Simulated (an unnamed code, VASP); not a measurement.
**Two plane-wave programs on SbH2**

INCAR

```
PREC     = Accurate       # precision mode
ENCUT    = 600            # plane-wave cutoff, eV
EDIFF    = 1E-6           # SCF threshold, eV
ISMEAR   = 0              # smearing method
SIGMA    = 0.1            # smearing width, eV
LREAL    = F              # projectors in reciprocal space
LASPH    = T              # aspherical terms in the spheres
NELM     = 100            # most SCF steps
ALGO     = Normal         # electronic algorithm
ISIF     = 3              # what is computed and relaxed
LWAVE    = F              # write WAVECAR
LCHARG   = F              # write CHGCAR
GGA      = PE             # functional
IBRION   = 2              # ionic algorithm
NSW      = 80             # ionic steps
EDIFFG   = -0.01          # ionic threshold
```

File KPOINTS:

```
Automatic mesh
0
Gamma
  14 14 14
```

Contents of POSCAR:

```
SbH2
1.0
    0.0000000000      2.6361646947      2.6361646947
    2.6361646947      0.0000000000      2.6361646947
    2.6361646947      2.6361646947      0.0000000000
Sb H
1 2
Direct
    0.0000000000      0.0000000000      0.0000000000
    0.2500000000      0.2500000000      0.2500000000
    0.7500000000      0.7500000000      0.7500000000
```

Input for the unnamed code:

```yaml
crystal:
  lattice:
    - [0.0, 2.6361646947, 2.6361646947]
    - [2.6361646947, 0.0, 2.6361646947]
    - [2.6361646947, 2.6361646947, 0.0]
  atoms:
    - { symbol: Sb, position: [0.0, 0.0, 0.0] }
    - { symbol: H, position: [0.25, 0.25, 0.25] }
    - { symbol: H, position: [0.75, 0.75, 0.75] }
basis:
  ecutwfc: 420
kpoints:
  mp_grid: { grid: [14, 14, 14] }
hamiltonian:
  xc: pbe
scf:
  occupations: { method: gaussian, width: 0.1 }
output:
  forces: true
  stress: true
  eigenvalues: true
relax:
  adjacent_minimum: "off"
  f_tol: 0.01
  max_steps: 60
  cell: { stress_tol: 0.1 }
```

Alike in both runs: task relaxation of cell and atoms; functional PBE; k mesh 14 × 14 × 14; occupations gaussian, width 0.1 eV; no spin polarisation.

|  | VASP | unnamed code |
| --- | --- | --- |
| version | VASP 6.6.1 | unnamed code |
| potentials or method | VASP PAW PBE potentials, release 64 (Sb, H), cutoff 600 eV | scalar-relativistic, plane waves, PAW |
| valence electrons in the cell | 7 | 17 |

```csv
,VASP,unnamed code,unnamed code less VASP
"gap on the k mesh at the Fermi level, each at its own relaxed structure (eV)",none,none,-
relaxed volume (Å³/atom),12.21,12.24,+0.024
relaxed cell length with the largest relative difference (Å),3.728,3.731,+0.0024
```

A gap of «none» marks a metal or a gap that the smearing closes. VASP's potentials hold 7 valence electrons a cell and the unnamed code's 17, so a difference there can come from the potentials and not from the codes.

Spin-orbit coupling is off throughout. Noted on VASP's run: the relaxation stopped at its first step, so nothing moved.
